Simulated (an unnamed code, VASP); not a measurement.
## ZrSb3: VASP beside the unnamed code

The input INCAR:

```
ALGO     = Normal         # electronic algorithm
EDIFF    = 1E-6           # SCF threshold, eV
EDIFFG   = -0.01          # ionic threshold
ENCUT    = 600            # plane-wave cutoff, eV
GGA      = PE             # functional
IBRION   = 2              # ionic algorithm
ISIF     = 3              # what is computed and relaxed
ISMEAR   = 0              # smearing method
LASPH    = T              # aspherical terms in the spheres
LCHARG   = F              # write CHGCAR
LREAL    = F              # projectors in reciprocal space
LWAVE    = F              # write WAVECAR
NELM     = 60             # most SCF steps
NSW      = 100            # ionic steps
PREC     = Accurate       # precision mode
SIGMA    = 0.1            # smearing width, eV
```

File KPOINTS:

```
k-points
0
Gamma
  10 10 10
```

Contents of POSCAR:

```
ZrSb3
1.0
    4.6038668656      0.0000000000      0.0000000000
    0.0000000000      4.6038668656      0.0000000000
    0.0000000000      0.0000000000      4.6038668656
Zr Sb
1 3
Direct
    0.0000000000      0.0000000000      0.0000000000
    0.0000000000      0.5000000000      0.5000000000
    0.5000000000      0.0000000000      0.5000000000
    0.5000000000      0.5000000000      0.0000000000
```

Input for the unnamed code:

```yaml
crystal:
  lattice:
    - [4.6038668656, 0.0, 0.0]
    - [0.0, 4.6038668656, 0.0]
    - [0.0, 0.0, 4.6038668656]
  atoms:
    - { symbol: Zr, position: [0.0, 0.0, 0.0] }
    - { symbol: Sb, position: [0.0, 0.5, 0.5] }
    - { symbol: Sb, position: [0.5, 0.0, 0.5] }
    - { symbol: Sb, position: [0.5, 0.5, 0.0] }
basis:
  ecutwfc: 420
kpoints:
  mp_grid: { grid: [10, 10, 10] }
hamiltonian:
  xc: pbe
scf:
  occupations: { method: gaussian, width: 0.1 }
output:
  forces: true
  stress: true
  eigenvalues: true
relax:
  adjacent_minimum: "off"
  f_tol: 0.01
  max_steps: 80
  cell: { stress_tol: 0.05 }
```

Alike in both runs: task relaxation of cell and atoms; functional PBE; k mesh 10 × 10 × 10; occupations gaussian, width 0.1 eV; no spin polarisation.

```csv
,VASP,unnamed code
version,VASP 6.6.1,unnamed code
potentials or method,"VASP PAW PBE potentials, release 64 (Zr_sv, Sb)","scalar-relativistic, plane waves, PAW"
plane-wave cutoff (eV),600,420
valence electrons in the cell,27,57
```

|  | VASP | unnamed code | unnamed code less VASP |
| --- | --- | --- | --- |
| gap on the k mesh at the Fermi level, each at its own relaxed structure (eV) | none | none | - |
| relaxed volume (Å³/atom) | 25.39 | 25.40 | +0.005 |
| relaxed length of the cell vector where the two differ most in proportion (Å) | 4.666 | 4.666 | +0.0003 |

A gap of «none» marks a metal or a gap that the smearing closes. VASP's potentials hold 27 valence electrons a cell and the unnamed code's 57, so a difference there can come from the potentials and not from the codes.

Spin-orbit coupling is off throughout.

Time and hardware:

|  | VASP | unnamed code |
| --- | --- | --- |
| wall time | not given | 55 s |
| run on | 1 core | 1 thread |
| processor | Intel Xeon 6975P-C (Granite Rapids) | Arm Neoverse V2 |
| launch command | `mpirun -np 1 vasp_std > vasp.out` | `dft run input.yaml --threads 1 --pin off --max-ram 2560MiB --backend cpu --events-out ev --progress --plain --runs-dir out` |

Each run was timed once on a host shared with other jobs, which can slow it. The unnamed code's time covers its whole relaxation, of 5 steps. The unnamed code was a development build.
